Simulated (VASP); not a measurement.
CoSi2, 3 atoms in the cell. The structure is tetragonal, space group I4/mmm (No. 139). Conventional cell: a = 3.794 Å, b = 3.794 Å, c = 5.419 Å, α = 90.00°, β = 90.00°, γ = 90.00°. Co (site symmetry 4/mmm) has 8 Si at 2.33 Å within 3.1 Å. Within 3.1 Å of Si (site symmetry -4m2) lie 4 Co at 2.33 Å and 6 Si at 2.68 to 2.71 Å.  This cell differs from its parent crystal: zz strain of +1 %.

* Program: VASP 6.6.1
* Task: single point
* Functional: PBE
* Potentials or basis: VASP PAW PBE potentials, release 64 (Co, Si)
* Cutoff: 520 eV
* k mesh: 11 × 11 × 11
* Occupations: fermi-dirac, width 0.05 eV
* Spin: collinear spin, ferromagnetic start
* Starting moments: [2.0, 0.0, 0.0] μB
* Dipole correction: no
* Further INCAR settings: ALGO = Normal; EDIFF = 1e-06; NBANDS = 20

Potentials or basis: VASP PAW PBE potentials, release 64 (Co, Si).

The run is started by

```sh
$ cat potpaw_PBE.64/Co/POTCAR potpaw_PBE.64/Si/POTCAR > POTCAR
$ mpirun -np 1 vasp_std > vasp.out
```

Hardware: 1 thread of AMD EPYC 9R45 96-Core Processor (Zen 5), with other jobs on the host.

**Question.** Estimate the wall time of this run.

**Answer.** It took 110 s on 1 thread of AMD EPYC 9R45 96-Core Processor (Zen 5), on a shared host, peak memory 0.25 GiB. Counts: scf iterations 14, k points 126.
